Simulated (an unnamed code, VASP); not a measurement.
## Two plane-wave programs on GaS2

```
CELL_PARAMETERS angstrom
3.77526 2.17965 5.63410
-3.77526 2.17965 5.63410
0.00000 -4.35930 5.63410
ATOMIC_POSITIONS crystal
Ga 0.63476 0.63476 0.63476
Ga 0.36524 0.36524 0.36524
S 0.50000 0.50000 0.50000
S 0.50000 0.50000 0.00000
S 0.00000 0.50000 0.50000
S 0.50000 0.00000 0.50000
```

Alike in both runs: functional PBE; k mesh 3 × 3 × 3; occupations gaussian, width 0.1 eV; no spin polarisation.

The unnamed code relaxed the structure, and its values are those at the end. VASP's run is a single point on that final structure, the one shown.

|  | VASP | unnamed code |
| --- | --- | --- |
| version | VASP 6.6.1 | unnamed code |
| potentials or method | VASP PAW PBE potentials, release 64 (Ga_d, S) | scalar-relativistic, plane waves, PAW |
| plane-wave cutoff (eV) | 520 | 420 |
| valence electrons in the cell | 50 | 50 |

|  | VASP | unnamed code | unnamed code less VASP |
| --- | --- | --- | --- |
| gap on the k mesh at the Fermi level (eV) | none | none | - |
| pressure (GPa) | -0.1 | -0.1 | +0.03 |
| rms of the force components (eV/Å) | 0.008 | 0.007 | -0.0013 |

A gap of «none» marks a metal or a gap that the smearing closes.

Time and hardware:

- unnamed code: 53 s of wall time on 1 thread of an Intel Xeon Platinum 8488C (Sapphire Rapids), started by `dft run input.yaml --threads 1 --pin off --max-ram 2560MiB --backend cpu --events-out ev --progress --plain --runs-dir out`.

Each time is that of a single run on a shared host, so it is rough. The unnamed code's time covers its whole relaxation, of 20 steps. The unnamed code was a development build.
